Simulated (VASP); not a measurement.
# Pd (Pm-3m) in VASP: further runs

Runs on Pd. Level: PBEsol. Tasks: single point, relaxation of cell and atoms.

All numbers are computed with VASP 6.6.1; they aren't measurements. Logs are shortened: lines on timing, memory, paths and dates and some standing lists are left out, and cuts for length are marked.

### 1 The cell of the first run

The structure is cubic, space group Pm-3m (No. 221). Conventional cell: a = 2.566 Å, b = 2.566 Å, c = 2.566 Å, α = 90.00°, β = 90.00°, γ = 90.00°. Within 3.4 Å of Pd (site symmetry m-3m) lie 6 Pd at 2.57 Å.

This isn't the form of Pd at room conditions, which is fcc.

### 2 Single point, PBEsol

Contents of INCAR:

```
PREC = Accurate
ENCUT = 500
EDIFF = 1E-6
ISMEAR = -1
SIGMA = 0.08
LREAL = False
LASPH = True
NELM = 120
ALGO = Normal
ISIF = 2
LWAVE = False
LCHARG = True
GGA = PS
LELF = True
LVHAR = True
NBANDS = 11
GGA_COMPAT = False
```

Contents of KPOINTS:

```
regular mesh
0
Gamma
  15 15 15
```

Contents of POSCAR:

```
Pd
1.0
    2.5656083986      0.0000000000      0.0000000000
    0.0000000000      2.5656083986      0.0000000000
    0.0000000000      0.0000000000      2.5656083986
Pd
1
Direct
    0.0000000000      0.0000000000      0.0000000000
```

Potentials or basis: VASP PAW PBE potentials, release 64 (Pd).

Launch:

```console
$ cat potpaw_PBE.64/Pd/POTCAR > POTCAR
$ mpirun -np 1 vasp_std > vasp.out
```

OUTCAR:

```text
PREC = Accurate
   ENCUT = 500
   EDIFF = 1E-6
   ISMEAR = -1
   LREAL = False
   LASPH = True
   NELM = 120
   ISIF = 2
   GGA = PS

 ion  position               nearest neighbor table
   1  0.000  0.000  0.000-

  LATTYP: Found a simple cubic cell.
 ALAT       =     2.5656083986

  Lattice vectors:

 A1 = (   2.5656083986,   0.0000000000,   0.0000000000)
 A2 = (   0.0000000000,   2.5656083986,   0.0000000000)
 A3 = (   0.0000000000,   0.0000000000,   2.5656083986)

Analysis of symmetry for initial positions (statically):
=====================================================================
 Subroutine PRICEL returns:
 Original cell was already a primitive cell.

 Routine SETGRP: Setting up the symmetry group for a
 simple cubic supercell.

 Subroutine GETGRP returns: Found 48 space group operations
 (whereof 48 operations were pure point group operations)
 out of a pool of 48 trial point group operations.

The static configuration has the point symmetry O_h .

Analysis of symmetry for dynamics (positions and initial velocities):
=====================================================================
 Subroutine PRICEL returns:
 Original cell was already a primitive cell.

 Routine SETGRP: Setting up the symmetry group for a
 simple cubic supercell.

 Subroutine GETGRP returns: Found 48 space group operations
 (whereof 48 operations were pure point group operations)
 out of a pool of 48 trial point group operations.

The dynamic configuration has the point symmetry O_h .

 Subroutine INISYM returns: Found 48 space group operations
 (whereof 48 operations are pure point group operations),
 and found     1 'primitive' translations

----------------------------------------------------------------------------------------

                                     Primitive cell

  volume of cell :      16.8877

  direct lattice vectors                    reciprocal lattice vectors
     2.565608399  0.000000000  0.000000000     0.389771097  0.000000000  0.000000000
     0.000000000  2.565608399  0.000000000     0.000000000  0.389771097  0.000000000
     0.000000000  0.000000000  2.565608399     0.000000000  0.000000000  0.389771097

  length of vectors
     2.565608399  2.565608399  2.565608399     0.389771097  0.389771097  0.389771097

  position of ions in fractional coordinates (direct lattice)
     0.000000000  0.000000000  0.000000000

  ion indices of the primitive-cell ions
   primitive index   ion index
                 1           1

----------------------------------------------------------------------------------------

 KPOINTS: regular mesh

Automatic generation of k-mesh.
 Grid dimensions read from file:
 generate k-points for:   15   15   15

 Generating k-lattice:

  Cartesian coordinates                     Fractional coordinates (reciprocal lattice)
     0.025984740  0.000000000  0.000000000     0.066666667  0.000000000  0.000000000
     0.000000000  0.025984740  0.000000000     0.000000000  0.066666667  0.000000000
     0.000000000  0.000000000  0.025984740     0.000000000  0.000000000  0.066666667

  Length of vectors
     0.025984740  0.025984740  0.025984740

  Shift w.r.t. Gamma in fractional coordinates (k-lattice)
     0.000000000  0.000000000  0.000000000

 Subroutine IBZKPT returns following result:
 ===========================================

 Found    120 irreducible k-points:

 Following reciprocal coordinates:
            Coordinates               Weight
  0.000000  0.000000  0.000000      1.000000
  0.066667  0.000000  0.000000      6.000000
  0.133333  0.000000  0.000000      6.000000
  0.200000  0.000000  0.000000      6.000000
  0.266667  0.000000  0.000000      6.000000
  0.333333  0.000000  0.000000      6.000000
[... 16 lines left out ...]
  0.266667  0.200000  0.000000     24.000000
  0.333333  0.200000  0.000000     24.000000
 [... further k-points ...]
   k-points           NKPTS =    120   k-points in BZ     NKDIM =    120   number of bands    NBANDS=     11
   number of dos      NEDOS =    301   number of ions     NIONS =      1
   total plane-waves  NPLWV =   8000
   dimension x,y,z NGX =    20 NGY =   20 NGZ =   20
   dimension x,y,z NGXF=    40 NGYF=   40 NGZF=   40
   ions per type =               1
   NGX,Y,Z   is equivalent  to a cutoff of  12.96, 12.96, 12.96 a.u.
   NGXF,Y,Z  is equivalent  to a cutoff of  25.92, 25.92, 25.92 a.u.
 SYSTEM =  unknown system
   PREC   = accura    normal or accurate (medium, high low for compatibility)
   ISTART =      0    job   : 0-new  1-cont  2-samecut
   ICHARG =      2    charge: 1-file 2-atom 10-const
   ISPIN  =      1    spin polarized calculation?
   LNONCOLLINEAR =      F non collinear calculations
   LSORBIT =      F    spin-orbit coupling
   LASPH  =      T    aspherical Exc in radial PAW
   ENCUT  =  500.0 eV  36.75 Ry    6.06 a.u.   4.68  4.68  4.68*2*pi/ulx,y,z
   NELM   =    120;   NELMIN=  2; NELMDL= -5     # of ELM steps
   EDIFF  = 0.1E-05   stopping-criterion for ELM
   LREAL  =      F    real-space projection
   EDIFFG = 0.1E-04   stopping-criterion for IOM
   NSW    =      0    number of steps for IOM
   IBRION =     -1    ionic relax: 0-MD 1-quasi-New 2-CG
   NFREE  =      0    steps in history (QN), initial steepest desc. (CG)
   ISIF   =      2    stress and relaxation
   ISYM   =      2    0-nonsym 1-usesym 2-fastsym
   POTIM  = 0.5000    time-step for ionic-motion
   TEBEG  =    0.0;   TEEND  =   0.0 temperature during run
   PSTRESS=    0.0 pullay stress
   NELECT =      10.0000    total number of electrons
   NUPDOWN=      -1.0000    fix difference up-down
   EMIN   =  10.00;   EMAX   =-10.00  energy-range for DOS
   EFERMI =   0.00;   METHOD = LEGACY
   ISMEAR =    -1;   SIGMA  =   0.08  broadening in eV -4-tet -1-fermi 0-gaus
   EFERMI_NEDOS =   21; number of points for ismear=-14 and -15
   IALGO  =     38    algorithm
   IMIX   =      4    mixing-type and parameters
     AMIX     =   0.40;   BMIX     =  1.00
     AMIX_MAG =   1.60;   BMIX_MAG =  1.00
  volume/ion in A,a.u.               =      16.89       113.96
  Fermi-wavevector in a.u.,A,eV,Ry     =   1.374731  2.597865 25.713459  1.889886
  Thomas-Fermi vector in A             =   2.500131
   LORBIT       =      0    0 simple, 1 ext, 2 COOP (PROOUT), +10 PAW based schemes
   GGA     = PS    functional components
   LHFCALC =     F    Hartree Fock is set to
   AEXX    =    0.0000 exact exchange contribution
   IVDW    =     0    specifies the selected vdW correction
   LEPSILON=     F    determine dielectric tensor
   LRPA    =     F    only Hartree local field effects (RPA)
 non-spin polarized calculation
  energy-cutoff  :      500.00
  volume of cell :       16.89
 maximum number of plane-waves:       449
 NGX is ok and might be reduce to    20

 number of electron      10.0000000 magnetization

 Free energy of the ion-electron system (eV)
  ---------------------------------------------------
  ext. energy  EPLUGINS =         0.00000000
  ---------------------------------------------------
  free energy    TOTEN  =        -5.38451892 eV

  energy without entropy =       -5.35565456  energy(sigma->0) =       -5.37008674

 E-fermi :   7.7716     XC(G=0): -12.4334

 val. band max:        7.7694554437   @ k =   0.3333   0.0667   0.0667
 cond. band min:       7.7801173015   @ k =   0.2000   0.0667   0.0000
 fundamental gap:      0.0106618578
 Fermi energy:         7.7716331690

 k-point     1 :       0.0000    0.0000    0.0000
  band No.  band energies     occupation
      1       1.3904      2.00000
      2       2.9070      2.00000
      3       2.9070      2.00000
      4       7.8058      0.78983
      5       7.8058      0.78983
      6       7.8058      0.78983
      7      24.5285      0.00000
      8      24.5285      0.00000
      9      24.5285      0.00000
     10      31.1525      0.00000
     11      31.2082      0.00000

 k-point     2 :       0.0667    0.0000    0.0000
  band No.  band energies     occupation
      1       1.5102      2.00000
      2       2.9278      2.00000
      3       3.0053      2.00000
      4       7.7210      1.30607
      5       7.7210      1.30606
      6       7.8125      0.75010
      7      23.5772      0.00000
      8      24.7297      0.00000
      9      24.7297      0.00000
     10      30.8152      0.00000
     11      31.1952      0.00000

 k-point     3 :       0.1333    0.0000    0.0000
  band No.  band energies     occupation
      1       1.8357      2.00000
      2       2.9874      2.00000
      3       3.3186      2.00000
      4       7.4889      1.94330
      5       7.4889      1.94330
      6       7.8316      0.64199
      7      21.6478      0.00000
      8      25.3071      0.00000
      9      25.3071      0.00000
     10      29.9780      0.00000
     11      31.1450      0.00000

 k-point     4 :       0.2000    0.0000    0.0000
  band No.  band energies     occupation
      1       2.2717      2.00000
      2       3.0765      2.00000
      3       3.8948      2.00000
      4       7.1645      1.99899
      5       7.1645      1.99899
      6       7.8598      0.49866
      7      19.5505      0.00000
      8      26.1925      0.00000
      9      26.1925      0.00000
     10      28.9460      0.00000
     11      30.9996      0.00000
[... 239 lines left out ...]
 k-point    22 :       0.2000    0.2000    0.0000
  band No.  band energies     occupation
      1       2.9665      2.00000
      2       3.8473      2.00000
      3       4.2714      2.00000
      4       6.6628      2.00000
      5       7.1779      1.99880
      6       7.3079      1.99394
      7      20.3335      0.00000
      8      21.1887      0.00000
      9      27.8650      0.00000
     10      29.0833      0.00000
     11      34.1595      0.00000

 k-point    23 :       0.2667    0.2000    0.0000
  band No.  band energies     occupation
      1       3.2216      2.00000
      2       4.0783      2.00000
      3       4.8069      2.00000
      4       6.7041      2.00000
      5       6.8930      1.99997
      6       7.3009      1.99445
      7      18.5144      0.00000
      8      21.7189      0.00000
      9      28.5712      0.00000
     10      28.9748      0.00000
     11      32.7268      0.00000

 k-point    24 :       0.3333    0.2000    0.0000
  band No.  band energies     occupation
      1       3.4344      2.00000
      2       4.2111      2.00000
      3       5.0622      2.00000
      4       6.5929      2.00000
      5       7.3395      1.99103
      6       7.4247      1.97418
      7      16.5377      0.00000
      8      22.6273      0.00000
      9      27.9077      0.00000
     10      30.2196      0.00000
     11      31.0561      0.00000

 [... further k-points ...]

------------------------ aborting loop because EDIFF is reached ----------------------------------------

  FORCE on cell =-STRESS in cart. coord.  units (eV):
  Direction    XX          YY          ZZ          XY          YZ          ZX
  --------------------------------------------------------------------------------------
  -------------------------------------------------------------------------------------
  Total       -0.0345558     -0.0345558     -0.0345558     -0.0000000     -0.0000000      0.0000000
  in kB       -3.2783850     -3.2783850     -3.2783850     -0.0000000     -0.0000000      0.0000000
  external PRESSURE =      -3.2783850 kB  Pullay stress =       0.0000000 kB

 VOLUME and BASIS-vectors are now :
 -----------------------------------------------------------------------------
  energy-cutoff  :      500.00
  volume of cell :       16.89
      direct lattice vectors                 reciprocal lattice vectors
     2.565608399  0.000000000  0.000000000     0.389771097  0.000000000  0.000000000
     0.000000000  2.565608399  0.000000000     0.000000000  0.389771097  0.000000000
     0.000000000  0.000000000  2.565608399     0.000000000  0.000000000  0.389771097

 POSITION                                       TOTAL-FORCE (eV/Angst)
 -----------------------------------------------------------------------------------
      0.00000      0.00000      0.00000         0.000000      0.000000      0.000000
 -----------------------------------------------------------------------------------
    total drift:                                0.000000      0.000000      0.000000

  FREE ENERGIE OF THE ION-ELECTRON SYSTEM (eV)
  ---------------------------------------------------
  free  energy   TOTEN  =        -5.3845189216 eV

  energy  without entropy=       -5.3556545637  energy(sigma->0) =       -5.37008674
```

Run time: 18 s. Hardware: 1 thread of Intel Xeon 8481C, shared host; peak memory 0.14 GiB.

What came out:

| Item | Value |
| --- | --- |
| Free energy | -5.3845 eV |
| Pressure | -0.3 GPa |
| Band gap on the k mesh | zero (bands 5 and 6 overlap by 1.97 eV) |

Levels at points of the mesh, in eV from the Fermi level:
```csv
k point,band 3,band 4,band 5,band 6,band 7,band 8
"(0.00, 0.00, 0.00)",-4.86,0.03,0.03,0.03,16.76,16.76
```

Caveat: the PAW data sets were made with another functional, which shifts forces and pressure a little.

### 3 Relaxation of cell and atoms, PBEsol, target pressure 0.032 GPa, at which the enthalpy is minimised

This run uses another cell than the first one, of 15.73 Å³/atom.

Contents of INCAR:

```
PREC = Accurate ; ENCUT = 500
EDIFF = 1E-7 ; ISMEAR = -1
SIGMA = 0.08 ; LREAL = False
LASPH = True ; NELM = 120
ALGO = Normal ; ISIF = 3
LWAVE = False ; LCHARG = False
GGA = PS ; IBRION = 2
NSW = 60 ; EDIFFG = -0.005
PSTRESS = 0.32 ; GGA_COMPAT = False
NELMIN = 4
```

KPOINTS is that of step 2.

Contents of POSCAR:

```
Pd
1.0
    2.5055446802      0.0000000000      0.0000000000
    0.0000000000      2.5055446802      0.0000000000
    0.0000000000      0.0000000000      2.5055446802
Pd
1
Direct
    0.0000000000      0.0000000000      0.0000000000
```

Potentials or basis: VASP PAW PBE potentials, release 64 (Pd).

Launch:

```console
$ cat potpaw_PBE.64/Pd/POTCAR > POTCAR
$ mpirun -np 1 vasp_std > vasp.out
```

Wall time 32 s (1 thread of Intel Xeon 8481C, shared host); peak memory 0.13 GiB.

It converged, with:

```
Free energy                                                : -5.3844 eV
Relaxed volume                                             : 16.85 Å³/atom
Relaxed cell                                               : a = 2.564 Å, b = 2.564 Å, c = 2.564 Å, α = 90.00°, β = 90.00°, γ = 90.00°
Space group after relaxing (to 0.1 Å)                      : Pm-3m (No. 221)
Energy change on relaxing (the run minimises the enthalpy) : -40.0 meV/atom
Ionic steps                                                : 4
Pressure after relaxing                                    : 0.0 GPa
Band gap on the k mesh                                     : zero (bands 5 and 6 overlap by 1.97 eV)
```

Step by step:
```csv
step,energy change (eV),largest force (eV/Å),pressure (GPa),volume (Å³)
1,0.0000,0.0000,12.26,15.73
2,0.0296,0.0000,-11.33,18.62
3,-0.0399,0.0000,-0.22,16.88
4,-0.0400,0.0000,0.00,16.85
```

Final structure:
```yaml
crystal:
  lattice:
    - [2.56388, 0.00000, 0.00000]
    - [0.00000, 2.56388, 0.00000]
    - [0.00000, 0.00000, 2.56388]
  atoms:
    - { symbol: Pd, position: [0.00000, 0.00000, 0.00000] }
```

Levels at points of the mesh, in eV from the Fermi level:
```tsv
k point	band 2	band 3	band 4	band 5	band 6	band 7	band 8	band 9
(0.00, 0.00, 0.00)	-4.88	-4.88	0.03	0.03	0.03	16.77	16.77	16.77
```

Caveat: the cell is relaxed towards a set pressure, so the run minimises the enthalpy, not the energy; the PAW data sets were made with another functional, which shifts forces and pressure a little.
